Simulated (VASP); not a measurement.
A run of VASP 6.6.1 is set up as follows.

The input INCAR:

```
PREC = Accurate ; ENCUT = 520
EDIFF = 1E-6 ; ISMEAR = 0
SIGMA = 0.1 ; LREAL = F
LASPH = T ; NELM = 100
ALGO = Fast ; ISIF = 2
LWAVE = F ; LCHARG = F
GGA = PS ; NBANDS = 43
```

File KPOINTS:

```
regular mesh
0
Gamma
  12 12 8
```

The input POSCAR:

```
Ni2Ge
1.0
    4.0911217255      0.0000000000      0.0000000000
   -2.0455608627      3.4140220671      0.0000000000
    0.0000000000      0.0000000000      4.9764539839
Ni Ge
4 2
Direct
    0.6632471902      0.3281880615      0.2500000000
    0.3367528098      0.6718119385      0.7500000000
    0.0000000000      0.0000000000      0.0000000000
    0.0000000000      0.0000000000      0.5000000000
    0.6737240164      0.3443900611      0.7500000000
    0.3262759836      0.6556099389      0.2500000000
```

Potentials or basis: VASP PAW PBE potentials, release 64 (Ni, Ge_d).

Command:

```sh
$ cat potpaw_PBE.64/Ni/POTCAR potpaw_PBE.64/Ge_d/POTCAR > POTCAR
$ mpirun -np 1 vasp_std > vasp.out
```

What does it give for the band gap on the k mesh?

Zero (bands 34 and 35 overlap by 2.54 eV).

Predict the largest force.

0.064 eV/Å.

Estimate the pressure.

-2.9 GPa.

Forces on the atoms (eV/Å):
```
Ni  -0.020  0.015  0.000
Ni   0.020 -0.015  0.000
Ni   0.000  0.000  0.000
Ni   0.000  0.000  0.000
Ge  -0.036  0.053  0.000
Ge   0.036 -0.053  0.000
```

Caveat: the cell differs from its parent crystal (uniaxial strain along a: +3.0 %); the stress differs along the axes, from -6 to 0 GPa; the PAW data sets were made with another functional, which shifts forces and pressure a little. Spin polarisation is off, so any magnetic state and its effect on volume and gap are missing.

Time and hardware: the PBEsol single point behind this (6 atoms in its input) needed 12 min (wall time) on one MPI rank of Intel Xeon 6975P-C (Granite Rapids). The host was shared with other jobs, which can slow a run.
